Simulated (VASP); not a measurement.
# MgSe (f.bd3) (F-43m) in VASP: further runs

MgSe (f.bd3) is run at these levels: PBEsol+D3(BJ); tasks: single point.

Everything below comes from runs of VASP 6.6.1. Logs are shortened: lines on timing, memory, paths and dates and some standing lists are left out, and cuts for length are marked.

**1. The cell of the first run**

It takes space group F-43m (No. 216, cubic). The conventional cell has a = 5.950 Å, b = 5.950 Å, c = 5.950 Å, α = 90.00°, β = 90.00°, γ = 90.00°. Mg (site symmetry -43m) has 4 Se at 2.58 Å within 3.4 Å. Within 3.4 Å of Se (site symmetry -43m) lie 4 Mg at 2.58 Å.

**2. Single point, PBEsol+D3(BJ)**

INCAR

```
SYSTEM = MgSe
ALGO = Normal
EDIFF = 1E-6
ENCUT = 600
GGA = PS
GGA_COMPAT = .FALSE.
ISIF = 2
ISMEAR = 0
IVDW = 12
LASPH = .TRUE.
LCHARG = .TRUE.
LELF = .TRUE.
LREAL = .FALSE.
LVHAR = .TRUE.
LWAVE = .FALSE.
NBANDS = 11
NELM = 120
PREC = Accurate
SIGMA = 0.1
```

KPOINTS

```
k-points
0
G
  6 6 6
  0 0 0
```

POSCAR

```
MgSe
1.0
    0.0000000000      2.9750000000      2.9750000000
    2.9750000000      0.0000000000      2.9750000000
    2.9750000000      2.9750000000      0.0000000000
Mg Se
1 1
Direct
    0.0000000000      0.0000000000      0.0000000000
    0.2500000000      0.2500000000      0.2500000000
```

Potentials or basis: VASP PAW PBE potentials, release 64 (Mg, Se).

Command:

```bash
> cat potpaw_PBE.64/Mg/POTCAR potpaw_PBE.64/Se/POTCAR > POTCAR
> mpirun -np 1 vasp_std > vasp.out
```

OUTCAR:

```text
SYSTEM = MgSe
   EDIFF = 1E-6
   ENCUT = 600
   GGA = PS
   ISIF = 2
   ISMEAR = 0
   IVDW = 12
   LASPH = .TRUE.
   LREAL = .FALSE.
   NELM = 120
   PREC = Accurate
 IVDW          = 12

 ion  position               nearest neighbor table
   1  0.000  0.000  0.000-   2 2.58   2 2.58   2 2.58   2 2.58
   2  0.250  0.250  0.250-   1 2.58   1 2.58   1 2.58   1 2.58

  LATTYP: Found a face centered cubic cell.
 ALAT       =     5.9500000000

  Lattice vectors:

 A1 = (   0.0000000000,   2.9750000000,   2.9750000000)
 A2 = (   2.9750000000,   0.0000000000,   2.9750000000)
 A3 = (   2.9750000000,   2.9750000000,   0.0000000000)

Analysis of symmetry for initial positions (statically):
=====================================================================
 Subroutine PRICEL returns:
 Original cell was already a primitive cell.

 Routine SETGRP: Setting up the symmetry group for a
 face centered cubic supercell.

 Subroutine GETGRP returns: Found 24 space group operations
 (whereof 24 operations were pure point group operations)
 out of a pool of 48 trial point group operations.

The static configuration has the point symmetry T_d .

Analysis of symmetry for dynamics (positions and initial velocities):
=====================================================================
 Subroutine PRICEL returns:
 Original cell was already a primitive cell.

 Routine SETGRP: Setting up the symmetry group for a
 face centered cubic supercell.

 Subroutine GETGRP returns: Found 24 space group operations
 (whereof 24 operations were pure point group operations)
 out of a pool of 48 trial point group operations.

The dynamic configuration has the point symmetry T_d .

 Subroutine INISYM returns: Found 24 space group operations
 (whereof 24 operations are pure point group operations),
 and found     1 'primitive' translations

----------------------------------------------------------------------------------------

                                     Primitive cell

  volume of cell :      52.6612

  direct lattice vectors                    reciprocal lattice vectors
     0.000000000  2.975000000  2.975000000    -0.168067227  0.168067227  0.168067227
     2.975000000  0.000000000  2.975000000     0.168067227 -0.168067227  0.168067227
     2.975000000  2.975000000  0.000000000     0.168067227  0.168067227 -0.168067227

  length of vectors
     4.207285348  4.207285348  4.207285348     0.291100976  0.291100976  0.291100976

  position of ions in fractional coordinates (direct lattice)
     0.000000000  0.000000000  0.000000000
     0.250000000  0.250000000  0.250000000

  ion indices of the primitive-cell ions
   primitive index   ion index
                 1           1
                 2           2

----------------------------------------------------------------------------------------

 KPOINTS: k-points

Automatic generation of k-mesh.
 Grid dimensions read from file:
 generate k-points for:    6    6    6

 Generating k-lattice:

  Cartesian coordinates                     Fractional coordinates (reciprocal lattice)
    -0.028011204  0.028011204  0.028011204     0.166666667  0.000000000  0.000000000
     0.028011204 -0.028011204  0.028011204     0.000000000  0.166666667  0.000000000
     0.028011204  0.028011204 -0.028011204     0.000000000  0.000000000  0.166666667

  Length of vectors
     0.048516829  0.048516829  0.048516829

  Shift w.r.t. Gamma in fractional coordinates (k-lattice)
     0.000000000  0.000000000  0.000000000

 Subroutine IBZKPT returns following result:
 ===========================================

 Found     16 irreducible k-points:

 Following reciprocal coordinates:
            Coordinates               Weight
  0.000000  0.000000  0.000000      1.000000
  0.166667  0.000000  0.000000      8.000000
  0.333333  0.000000  0.000000      8.000000
  0.500000  0.000000  0.000000      4.000000
  0.166667  0.166667  0.000000      6.000000
  0.333333  0.166667  0.000000     24.000000
[... 8 lines left out ...]
 -0.333333  0.333333  0.166667     24.000000
 -0.333333  0.500000  0.166667     12.000000
   k-points           NKPTS =     16   k-points in BZ     NKDIM =     16   number of bands    NBANDS=     11
   number of dos      NEDOS =    301   number of ions     NIONS =      2
   total plane-waves  NPLWV =  46656
   dimension x,y,z NGX =    36 NGY =   36 NGZ =   36
   dimension x,y,z NGXF=    72 NGYF=   72 NGZF=   72
   ions per type =               1   1
   NGX,Y,Z   is equivalent  to a cutoff of  14.22, 14.22, 14.22 a.u.
   NGXF,Y,Z  is equivalent  to a cutoff of  28.45, 28.45, 28.45 a.u.
 SYSTEM =  MgSe
   PREC   = accura    normal or accurate (medium, high low for compatibility)
   ISTART =      0    job   : 0-new  1-cont  2-samecut
   ICHARG =      2    charge: 1-file 2-atom 10-const
   ISPIN  =      1    spin polarized calculation?
   LNONCOLLINEAR =      F non collinear calculations
   LSORBIT =      F    spin-orbit coupling
   LASPH  =      T    aspherical Exc in radial PAW
   ENCUT  =  600.0 eV  44.10 Ry    6.64 a.u.   8.40  8.40  8.40*2*pi/ulx,y,z
   NELM   =    120;   NELMIN=  2; NELMDL= -5     # of ELM steps
   EDIFF  = 0.1E-05   stopping-criterion for ELM
   LREAL  =      F    real-space projection
   EDIFFG = 0.1E-04   stopping-criterion for IOM
   NSW    =      0    number of steps for IOM
   IBRION =     -1    ionic relax: 0-MD 1-quasi-New 2-CG
   NFREE  =      0    steps in history (QN), initial steepest desc. (CG)
   ISIF   =      2    stress and relaxation
   ISYM   =      2    0-nonsym 1-usesym 2-fastsym
   POTIM  = 0.5000    time-step for ionic-motion
   TEBEG  =    0.0;   TEEND  =   0.0 temperature during run
   PSTRESS=    0.0 pullay stress
   NELECT =       8.0000    total number of electrons
   NUPDOWN=      -1.0000    fix difference up-down
   EMIN   =  10.00;   EMAX   =-10.00  energy-range for DOS
   EFERMI =   0.00;   METHOD = LEGACY
   ISMEAR =     0;   SIGMA  =   0.10  broadening in eV -4-tet -1-fermi 0-gaus
   EFERMI_NEDOS =   21; number of points for ismear=-14 and -15
   IALGO  =     38    algorithm
   IMIX   =      4    mixing-type and parameters
     AMIX     =   0.40;   BMIX     =  1.00
     AMIX_MAG =   1.60;   BMIX_MAG =  1.00
  volume/ion in A,a.u.               =      26.33       177.69
  Fermi-wavevector in a.u.,A,eV,Ry     =   0.873523  1.650720 10.381831  0.763043
  Thomas-Fermi vector in A             =   1.992926
   LORBIT       =      0    0 simple, 1 ext, 2 COOP (PROOUT), +10 PAW based schemes
   GGA     = PS    functional components
   LHFCALC =     F    Hartree Fock is set to
   AEXX    =    0.0000 exact exchange contribution
   IVDW    =    12    specifies the selected vdW correction
   LEPSILON=     F    determine dielectric tensor
   LRPA    =     F    only Hartree local field effects (RPA)
 non-spin polarized calculation
 Gauss-broadening in eV      SIGMA  =   0.10
  energy-cutoff  :      600.00
  volume of cell :       52.66
 maximum number of plane-waves:      1807
 NGX is ok and might be reduce to    36
   NGX = 17   NGY = 17   NGZ = 17

 number of electron       8.0000000 magnetization

 Free energy of the ion-electron system (eV)
  ---------------------------------------------------
  ext. energy  EPLUGINS =         0.00000000
  ---------------------------------------------------
  free energy    TOTEN  =        -8.00462278 eV

  energy without entropy =       -8.00462278  energy(sigma->0) =       -8.00462278

 E-fermi :   1.0122     XC(G=0):  -8.3477

 val. band max:        0.5723789232   @ k =   0.0000   0.0000   0.0000
 cond. band min:       3.0664475036   @ k =   0.0000   0.0000   0.0000
 fundamental gap:      2.4940685804
 Fermi energy:         1.0122345069

 k-point     1 :       0.0000    0.0000    0.0000
  band No.  band energies     occupation
      1     -11.0465      2.00000
      2       0.5724      2.00000
      3       0.5724      2.00000
      4       0.5724      2.00000
      5       3.0664      0.00000
      6       7.6243      0.00000
      7       7.6243      0.00000
      8       7.6243      0.00000
      9      10.8143      0.00000
     10      10.8143      0.00000
     11      12.0979      0.00000

 k-point     2 :       0.1667    0.0000    0.0000
  band No.  band energies     occupation
      1     -10.9203      2.00000
      2      -0.6321      2.00000
      3       0.4703      2.00000
      4       0.4703      2.00000
      5       4.1690      0.00000
      6       7.4208      0.00000
      7       7.8784      0.00000
      8       7.8784      0.00000
      9      10.0975      0.00000
     10      10.0975      0.00000
     11      11.7754      0.00000

 k-point     3 :       0.3333    0.0000    0.0000
  band No.  band energies     occupation
      1     -10.6424      2.00000
      2      -2.0847      2.00000
      3       0.2873      2.00000
      4       0.2873      2.00000
      5       4.7485      0.00000
      6       7.6815      0.00000
      7       7.6815      0.00000
      8       8.1325      0.00000
      9      10.9558      0.00000
     10      10.9558      0.00000
     11      11.1492      0.00000

 k-point     4 :       0.5000    0.0000    0.0000
  band No.  band energies     occupation
      1     -10.4875      2.00000
      2      -2.6667      2.00000
      3       0.2044      2.00000
      4       0.2044      2.00000
      5       4.6956      0.00000
      6       7.4247      0.00000
      7       7.4247      0.00000
      8       8.5748      0.00000
      9      11.9903      0.00000
     10      13.3216      0.00000
     11      13.3216      0.00000

 k-point     5 :       0.1667    0.1667    0.0000
  band No.  band energies     occupation
      1     -10.8784      2.00000
      2      -0.6234      2.00000
      3       0.2386      2.00000
      4       0.2386      2.00000
      5       4.5855      0.00000
      6       6.7079      0.00000
      7       8.3875      0.00000
      8       8.3875      0.00000
      9       8.6338      0.00000
     10      11.2611      0.00000
     11      13.7017      0.00000
[... 99 lines left out ...]
 k-point    13 :       0.5000    0.5000    0.0000
  band No.  band energies     occupation
      1     -10.3054      2.00000
      2      -2.3853      2.00000
      3      -0.5457      2.00000
      4      -0.5457      2.00000
      5       3.8626      0.00000
      6       5.3822      0.00000
      7      11.1491      0.00000
      8      11.7275      0.00000
      9      11.7275      0.00000
     10      14.1234      0.00000
     11      14.1235      0.00000

 k-point    14 :       0.5000    0.3333    0.1667
  band No.  band energies     occupation
      1     -10.4533      2.00000
      2      -2.0215      2.00000
      3      -0.8376      2.00000
      4      -0.1907      2.00000
      5       5.6526      0.00000
      6       6.7457      0.00000
      7       7.2937      0.00000
      8       9.6447      0.00000
      9      10.4231      0.00000
     10      12.7598      0.00000
     11      14.2056      0.00000

 k-point    15 :      -0.3333    0.3333    0.1667
  band No.  band energies     occupation
      1     -10.3484      2.00000
      2      -2.1209      2.00000
      3      -1.1961      2.00000
      4      -0.4024      2.00000
      5       5.7872      0.00000
      6       6.7244      0.00000
      7       8.3145      0.00000
      8       9.1300      0.00000
      9      10.5621      0.00000
     10      12.5717      0.00000
     11      14.1437      0.00000

 k-point    16 :      -0.3333    0.5000    0.1667
  band No.  band energies     occupation
      1     -10.3008      2.00000
      2      -2.0975      2.00000
      3      -1.0779      2.00000
      4      -0.7790      2.00000
      5       5.0113      0.00000
      6       6.6275      0.00000
      7       8.9258      0.00000
      8       9.3416      0.00000
      9      11.9030      0.00000
     10      13.3935      0.00000
     11      14.0470      0.00000

------------------------ aborting loop because EDIFF is reached ----------------------------------------

 Edisp (eV)   -0.51167

 E8    (eV) :    -0.3324

  FORCE on cell =-STRESS in cart. coord.  units (eV):
  Direction    XX          YY          ZZ          XY          YZ          ZX
  --------------------------------------------------------------------------------------
  -------------------------------------------------------------------------------------
  Total      -0.60661    -0.60661    -0.60661     0.00000     0.00000     0.00000
  in kB     -18.45550   -18.45550   -18.45550     0.00000     0.00000     0.00000
  external pressure =      -18.46 kB  Pullay stress =        0.00 kB

 VOLUME and BASIS-vectors are now :
 -----------------------------------------------------------------------------
  energy-cutoff  :      600.00
  volume of cell :       52.66
      direct lattice vectors                 reciprocal lattice vectors
     0.000000000  2.975000000  2.975000000    -0.168067227  0.168067227  0.168067227
     2.975000000  0.000000000  2.975000000     0.168067227 -0.168067227  0.168067227
     2.975000000  2.975000000  0.000000000     0.168067227  0.168067227 -0.168067227

 POSITION                                       TOTAL-FORCE (eV/Angst)
 -----------------------------------------------------------------------------------
      0.00000      0.00000      0.00000        -0.000000      0.000000      0.000000
      1.48750      1.48750      1.48750         0.000000     -0.000000     -0.000000
 -----------------------------------------------------------------------------------
    total drift:                                0.000000      0.000000      0.000000

  FREE ENERGIE OF THE ION-ELECTRON SYSTEM (eV)
  ---------------------------------------------------
  free  energy   TOTEN  =        -8.5162973679 eV

  energy  without entropy=       -8.5162973679  energy(sigma->0) =       -8.51629737
```

Wall time 11 s (1 thread of Intel Xeon Platinum 8559C (Emerald Rapids), shared host); peak memory 0.21 GiB.

Results:

| Property | Result |
| --- | --- |
| Free energy | -8.5163 eV |
| Pressure | -1.8 GPa |
| Band gap on the k mesh | 2.49 eV, direct |
| Dispersion energy per atom | -0.256 eV |

Caveat: the PAW data sets were made with another functional, which shifts forces and pressure a little. A hybrid or GW would open this gap; PBEsol tends to underestimate it.

[end of part 1 of 2]
